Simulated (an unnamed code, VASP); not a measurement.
## LaNb2N2: VASP beside the unnamed code

```
CELL_PARAMETERS angstrom
4.33776 0.00000 0.00000
-2.16888 3.75661 0.00000
0.00000 0.00000 5.99273
ATOMIC_POSITIONS crystal
La 0.00000 0.00000 0.50000
Nb 0.33333 0.66667 0.00000
Nb 0.66667 0.33333 0.00000
N 0.00000 0.00000 0.88905
N 0.00000 0.00000 0.11095
```

Alike in both runs: functional PBE; k mesh 6 × 6 × 4; occupations gaussian, width 0.1 eV; no spin polarisation.

The unnamed code relaxed the structure, and its values are those at the end. VASP's run is a single point on that final structure, the one shown.

|  | VASP | unnamed code |
| --- | --- | --- |
| version | VASP 6.6.1 | unnamed code |
| potentials or method | VASP PAW PBE potentials, release 64 (La, Nb_sv, N_h) | scalar-relativistic, plane waves, PAW |
| plane-wave cutoff (eV) | 1330 | 420 |
| valence electrons in the cell | 47 | 47 |

The unnamed code gave:

```
gap on the k mesh at the Fermi level (eV) : none
pressure (GPa)                            : 0.2
rms of the force components (eV/Å)        : 0.003
```

**Question.** Estimate VASP's values.

**Answer.** gap on the k mesh at the Fermi level (eV): none; pressure (GPa): 0.1; rms of the force components (eV/Å): 0.007.

A gap of «none» marks a metal or a gap that the smearing closes.

Neither program's run includes spin-orbit coupling.

Cost of the runs:

|  | VASP | unnamed code |
| --- | --- | --- |
| wall time | not given | 46 s |
| run on | 1 core | 1 thread |
| processor | AMD EPYC 7R43 (Zen 3) | Intel Xeon at 2.7 GHz |
| launch command | `mpirun -np 1 vasp_std > vasp.out` | `dft run input.yaml --threads 1 --pin off --max-ram 2560MiB --backend cpu --events-out ev --progress --plain --runs-dir out` |

Each time is that of a single run on a shared host, so it is rough. The unnamed code's time covers its whole relaxation, of 10 steps. The unnamed code was a development build.
